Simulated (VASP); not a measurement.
# TiB (R3m) in VASP: a series of runs

The runs below take TiB through electric field gradients, with r2SCAN.

Everything below comes from runs of VASP 6.6.1. Logs are shortened: lines on timing, memory, paths and dates and some standing lists are left out, and cuts for length are marked.

## 1. The cell of the first run

The structure is trigonal, space group R3m (No. 160). The conventional cell has a = 2.971 Å, b = 2.971 Å, c = 7.278 Å, α = 90.00°, β = 90.00°, γ = 120.00°. Ti (site symmetry 3m) has 1 B at 1.16 Å within 1.6 Å. Within 1.6 Å of B (site symmetry 3m) lie 1 Ti at 1.16 Å.

## 2. Electric field gradients, r2SCAN (shortest bond scaled by 0.64)

File POSCAR:

```
TiB
1.0
    0.0000000000      2.1010000000      2.1010000000
    2.1010000000      0.0000000000      2.1010000000
    2.1010000000      2.1010000000      0.0000000000
Ti B
1 1
Direct
    0.2050000000      0.2050000000      0.2050000000
    0.0450000000      0.0450000000      0.0450000000
```

File INCAR.step1:

```
PREC     = Accurate       # precision mode
ENCUT    = 520            # plane-wave cutoff, eV
ISMEAR   = -1             # smearing method
SIGMA    = 0.05           # smearing width, eV
LREAL    = F              # projectors in reciprocal space
LASPH    = T              # aspherical terms in the spheres
NELM     = 60             # most SCF steps
NBANDS   = 14             # bands
GGA      = PE             # functional
ALGO     = Normal         # electronic algorithm
EDIFF    = 1E-4           # SCF threshold, eV
LWAVE    = T              # write WAVECAR
LCHARG   = F              # write CHGCAR
```

File INCAR.step2:

```
PREC     = Accurate       # precision mode
ENCUT    = 520            # plane-wave cutoff, eV
EDIFF    = 1E-8           # SCF threshold, eV
ISMEAR   = -1             # smearing method
SIGMA    = 0.05           # smearing width, eV
LREAL    = F              # projectors in reciprocal space
LASPH    = T              # aspherical terms in the spheres
NELM     = 60             # most SCF steps
ALGO     = Normal         # electronic algorithm
ISIF     = 2              # what is computed and relaxed
LWAVE    = F              # write WAVECAR
LCHARG   = F              # write CHGCAR
METAGGA  = R2SCAN         # meta-GGA
LMIXTAU  = T            
LEFG     = T            
NBANDS   = 14             # bands
ISTART   = 1
```

File KPOINTS:

```
Automatic mesh
0
Gamma
  12 12 12
```

Potentials or basis: VASP PAW PBE potentials, release 64 (Ti_sv, B).

On the command line:

```sh
$ cat potpaw_PBE.64/Ti_sv/POTCAR potpaw_PBE.64/B/POTCAR > POTCAR
$ cp INCAR.step1 INCAR
$ mpirun -np 1 vasp_std > vasp.out
$ cp INCAR.step2 INCAR
$ mpirun -np 1 vasp_std > vasp.out
```

OUTCAR:

```text
PREC = Accurate
   ENCUT = 520
   EDIFF = 1E-8
   ISMEAR = -1
   LREAL = F
   LASPH = T
   NELM = 60
   ISIF = 2
   METAGGA = R2SCAN
   ISTART = 1

 ion  position               nearest neighbor table
   1  0.205  0.205  0.205-   2 1.16   2 2.13   2 2.13   2 2.13
   2  0.045  0.045  0.045-   1 1.16   1 2.13   1 2.13   1 2.13

 -----------------------------------------------------------------------------
|                                                                             |
|           W    W    AA    RRRRR   N    N  II  N    N   GGGG   !!!           |
|           W    W   A  A   R    R  NN   N  II  NN   N  G    G  !!!           |
|           W    W  A    A  R    R  N N  N  II  N N  N  G       !!!           |
|           W WW W  AAAAAA  RRRRR   N  N N  II  N  N N  G  GGG   !            |
|           WW  WW  A    A  R   R   N   NN  II  N   NN  G    G                |
|           W    W  A    A  R    R  N    N  II  N    N   GGGG   !!!           |
|                                                                             |
|     The distance between some ions is very small. Please check the          |
|     nearest-neighbor list in the OUTCAR file.                               |
|     I HOPE YOU KNOW WHAT YOU ARE DOING!                                     |
|                                                                             |
 -----------------------------------------------------------------------------

  LATTYP: Found a face centered cubic cell.
 ALAT       =     4.2020000000

  Lattice vectors:

 A1 = (   0.0000000000,   2.1010000000,   2.1010000000)
 A2 = (   2.1010000000,   0.0000000000,   2.1010000000)
 A3 = (   2.1010000000,   2.1010000000,   0.0000000000)

Analysis of symmetry for initial positions (statically):
=====================================================================
 Subroutine PRICEL returns:
 Original cell was already a primitive cell.

 Routine SETGRP: Setting up the symmetry group for a
 face centered cubic supercell.

 Subroutine GETGRP returns: Found  6 space group operations
 (whereof  6 operations were pure point group operations)
 out of a pool of 48 trial point group operations.

The static configuration has the point symmetry C_3v.

Analysis of symmetry for dynamics (positions and initial velocities):
=====================================================================
 Subroutine PRICEL returns:
 Original cell was already a primitive cell.

 Routine SETGRP: Setting up the symmetry group for a
 face centered cubic supercell.

 Subroutine GETGRP returns: Found  6 space group operations
 (whereof  6 operations were pure point group operations)
 out of a pool of 48 trial point group operations.

The dynamic configuration has the point symmetry C_3v.

 Subroutine INISYM returns: Found  6 space group operations
 (whereof  6 operations are pure point group operations),
 and found     1 'primitive' translations

----------------------------------------------------------------------------------------

                                     Primitive cell

  volume of cell :      18.5485

  direct lattice vectors                    reciprocal lattice vectors
     0.000000000  2.101000000  2.101000000    -0.237981913  0.237981913  0.237981913
     2.101000000  0.000000000  2.101000000     0.237981913 -0.237981913  0.237981913
     2.101000000  2.101000000  0.000000000     0.237981913  0.237981913 -0.237981913

  length of vectors
     2.971262695  2.971262695  2.971262695     0.412196765  0.412196765  0.412196765

  position of ions in fractional coordinates (direct lattice)
     0.205000000  0.205000000  0.205000000
     0.045000000  0.045000000  0.045000000

  ion indices of the primitive-cell ions
   primitive index   ion index
                 1           1
                 2           2

----------------------------------------------------------------------------------------

 KPOINTS: Automatic mesh

Automatic generation of k-mesh.
 Grid dimensions read from file:
 generate k-points for:   12   12   12

 Generating k-lattice:

  Cartesian coordinates                     Fractional coordinates (reciprocal lattice)
    -0.019831826  0.019831826  0.019831826     0.083333333  0.000000000  0.000000000
     0.019831826 -0.019831826  0.019831826     0.000000000  0.083333333  0.000000000
     0.019831826  0.019831826 -0.019831826     0.000000000  0.000000000  0.083333333

  Length of vectors
     0.034349730  0.034349730  0.034349730

  Shift w.r.t. Gamma in fractional coordinates (k-lattice)
     0.000000000  0.000000000  0.000000000

 Subroutine IBZKPT returns following result:
 ===========================================

 Found    189 irreducible k-points:

 Following reciprocal coordinates:
            Coordinates               Weight
  0.000000  0.000000  0.000000      1.000000
  0.083333  0.000000  0.000000      6.000000
  0.083333  0.083333  0.083333      2.000000
  0.166667  0.000000  0.000000      6.000000
  0.166667  0.166667  0.166667      2.000000
  0.250000  0.000000  0.000000      6.000000
[... 16 lines left out ...]
  0.333333  0.250000  0.333333      6.000000
  0.416667  0.083333  0.000000     12.000000
 [... further k-points ...]
   k-points           NKPTS =    189   k-points in BZ     NKDIM =    189   number of bands    NBANDS=     14
   number of dos      NEDOS =    301   number of ions     NIONS =      2
   total plane-waves  NPLWV =  13824
   dimension x,y,z NGX =    24 NGY =   24 NGZ =   24
   dimension x,y,z NGXF=    48 NGYF=   48 NGZF=   48
   ions per type =               1   1
   NGX,Y,Z   is equivalent  to a cutoff of  13.43, 13.43, 13.43 a.u.
   NGXF,Y,Z  is equivalent  to a cutoff of  26.86, 26.86, 26.86 a.u.
 SYSTEM =  unknown system
   PREC   = accura    normal or accurate (medium, high low for compatibility)
   ISTART =      1    job   : 0-new  1-cont  2-samecut
   ICHARG =      0    charge: 1-file 2-atom 10-const
   ISPIN  =      1    spin polarized calculation?
   LNONCOLLINEAR =      F non collinear calculations
   LSORBIT =      F    spin-orbit coupling
   LASPH  =      T    aspherical Exc in radial PAW
   ENCUT  =  520.0 eV  38.22 Ry    6.18 a.u.   5.52  5.52  5.52*2*pi/ulx,y,z
   NELM   =     60;   NELMIN=  2; NELMDL=  0     # of ELM steps
   EDIFF  = 0.1E-07   stopping-criterion for ELM
   LREAL  =      F    real-space projection
   EDIFFG = 0.1E-06   stopping-criterion for IOM
   NSW    =      0    number of steps for IOM
   IBRION =     -1    ionic relax: 0-MD 1-quasi-New 2-CG
   NFREE  =      0    steps in history (QN), initial steepest desc. (CG)
   ISIF   =      2    stress and relaxation
   ISYM   =      2    0-nonsym 1-usesym 2-fastsym
   POTIM  = 0.5000    time-step for ionic-motion
   TEBEG  =    0.0;   TEEND  =   0.0 temperature during run
   PSTRESS=    0.0 pullay stress
   NELECT =      15.0000    total number of electrons
   NUPDOWN=      -1.0000    fix difference up-down
   EMIN   =  10.00;   EMAX   =-10.00  energy-range for DOS
   EFERMI =   0.00;   METHOD = LEGACY
   ISMEAR =    -1;   SIGMA  =   0.05  broadening in eV -4-tet -1-fermi 0-gaus
   EFERMI_NEDOS =   21; number of points for ismear=-14 and -15
   IALGO  =     38    algorithm
   IMIX   =      4    mixing-type and parameters
     AMIX     =   0.40;   BMIX     =  1.00
     AMIX_MAG =   1.60;   BMIX_MAG =  1.00
  volume/ion in A,a.u.               =       9.27        62.59
  Fermi-wavevector in a.u.,A,eV,Ry     =   1.525232  2.882270 31.651671  2.326332
  Thomas-Fermi vector in A             =   2.633430
   LORBIT       =      0    0 simple, 1 ext, 2 COOP (PROOUT), +10 PAW based schemes
   METAGGA = R2SCAN    functional components
   LHFCALC =     F    Hartree Fock is set to
   AEXX    =    0.0000 exact exchange contribution
   IVDW    =     0    specifies the selected vdW correction
   LEPSILON=     F    determine dielectric tensor
   LRPA    =     F    only Hartree local field effects (RPA)
 non-spin polarized calculation
  energy-cutoff  :      520.00
  volume of cell :       18.55
 maximum number of plane-waves:       531
 NGX is ok and might be reduce to    24
   NGX = 11   NGY = 11   NGZ = 11

 number of electron      15.0000001 magnetization

 Free energy of the ion-electron system (eV)
  ---------------------------------------------------
  ext. energy  EPLUGINS =         0.00000000
  ---------------------------------------------------
  free energy    TOTEN  =        -5.65903031 eV

  energy without entropy =       -5.64996027  energy(sigma->0) =       -5.65449529

 E-fermi :   9.5814     XC(G=0): -13.4620

 val. band max:        9.5799514444   @ k =   0.1667   0.0833  -0.1667
 cond. band min:       9.5859983241   @ k =  -0.3333   0.3333   0.1667
 fundamental gap:      0.0060468797
 Fermi energy:         9.5814397901

 k-point     1 :       0.0000    0.0000    0.0000
  band No.  band energies     occupation
      1     -49.5497      2.00000
      2     -26.0141      2.00000
      3     -23.5706      2.00000
      4     -23.5706      2.00000
      5      -0.2668      2.00000
      6       6.1618      2.00000
      7       6.1618      2.00000
      8       8.9172      2.00000
      9      12.0304      0.00000
     10      12.0304      0.00000
     11      19.5325      0.00000
     12      22.2865      0.00000
     13      22.2865      0.00000
     14      28.9284      0.00000
[... 375 lines left out ...]
 k-point    24 :       0.4167    0.0833    0.0000
  band No.  band energies     occupation
      1     -49.4657      2.00000
      2     -26.1280      2.00000
      3     -24.1291      2.00000
      4     -23.6519      2.00000
      5       2.6692      2.00000
      6       5.1765      2.00000
      7       6.2038      2.00000
      8      10.1848      0.00001
      9      11.1185      0.00000
     10      13.4909      0.00000
     11      16.8518      0.00000
     12      20.5323      0.00000
     13      23.3308      0.00000
     14      25.2203      0.00000

 [... further k-points ...]
[... 5 lines left out ...]
  --------------------------------------------------------------------------------------
  -------------------------------------------------------------------------------------
  Total       21.5701208     21.5701208     21.5701208     16.9787099     16.9787099     16.9787099
  in kB     1863.1808266   1863.1808266   1863.1808266   1466.5845897   1466.5845897   1466.5845897
  external PRESSURE =    1863.1808266 kB  Pullay stress =       0.0000000 kB

 VOLUME and BASIS-vectors are now :
 -----------------------------------------------------------------------------
  energy-cutoff  :      520.00
  volume of cell :       18.55
      direct lattice vectors                 reciprocal lattice vectors
     0.000000000  2.101000000  2.101000000    -0.237981913  0.237981913  0.237981913
     2.101000000  0.000000000  2.101000000     0.237981913 -0.237981913  0.237981913
     2.101000000  2.101000000  0.000000000     0.237981913  0.237981913 -0.237981913

 POSITION                                       TOTAL-FORCE (eV/Angst)
 -----------------------------------------------------------------------------------
      0.86141      0.86141      0.86141        26.583357     26.583357     26.583357
      0.18909      0.18909      0.18909       -26.583357    -26.583357    -26.583357
 -----------------------------------------------------------------------------------
    total drift:                                0.000548      0.000548      0.000548

  FREE ENERGIE OF THE ION-ELECTRON SYSTEM (eV)
  ---------------------------------------------------
  free  energy   TOTEN  =        -5.6590303114 eV

  energy  without entropy=       -5.6499602737  energy(sigma->0) =       -5.65449529

 Electric field gradients (V/A^2)
---------------------------------------------------------------------
 ion       V_xx      V_yy      V_zz      V_xy      V_xz      V_yz
---------------------------------------------------------------------
   1      -0.000     0.000    -0.000   100.532   100.532   100.532
   2       0.000    -0.000     0.000    38.262    38.262    38.262
---------------------------------------------------------------------

 Electric field gradients after diagonalization (V/A^2)
 (convention: |V_zz| > |V_xx| > |V_yy|)
----------------------------------------------------------------------
 ion       V_xx      V_yy      V_zz     asymmetry (V_yy - V_xx)/ V_zz
----------------------------------------------------------------------
   1    -100.532  -100.532   201.064       0.000
   2     -38.262   -38.262    76.525       0.000
----------------------------------------------------------------------

           NMR quadrupolar parameters

 Cq : quadrupolar parameter    Cq=e*Q*V_zz/h
 eta: asymmetry parameters     (V_yy - V_xx)/ V_zz
 Q  : nuclear electric quadrupole moment in mb (millibarn)
----------------------------------------------------------------------
 ion       Cq(MHz)       eta       Q (mb)
----------------------------------------------------------------------
   1       0.486       0.000       1.000
   2       0.185       0.000       1.000
----------------------------------------------------------------------
```

Run time: 4 min. Hardware: 1 thread of Intel Xeon 8259CL, shared host; peak memory 0.19 GiB.

What came out:

| Item | Value |
| --- | --- |
| Free energy | -5.6590 eV |
| Pressure | 186.3 GPa |
| Largest force | 46.044 eV/Å |
| Band gap on the k mesh | zero (an odd number of electrons rules out a gap without spin polarisation) |
| Largest electric field gradient by atom | Ti +201.1; B +76.5 V/Å² |

Forces in eV/Å, atoms in the order of the input:
```
Ti   26.583  26.583  26.583
B   -26.583 -26.583 -26.583
```

Electric field gradients, principal values (V/Å²):
```
atom     least    middle  greatest (by size)
1 Ti  -100.532  -100.532             201.064
 2 B   -38.262   -38.262              76.525
```

Caveat: the cell differs from its parent crystal (shortest bond scaled by 0.64); atoms lie so close that the PAW spheres overlap strongly, which falsifies energies and pressures; the cell stands under pressure; without QUAD_EFG the Cq values of the log hold for a quadrupole moment of 1 mb, not for the nuclei; the PAW data sets were made with another functional, which shifts forces and pressure a little.

(Part 1 of 2 ends here.)
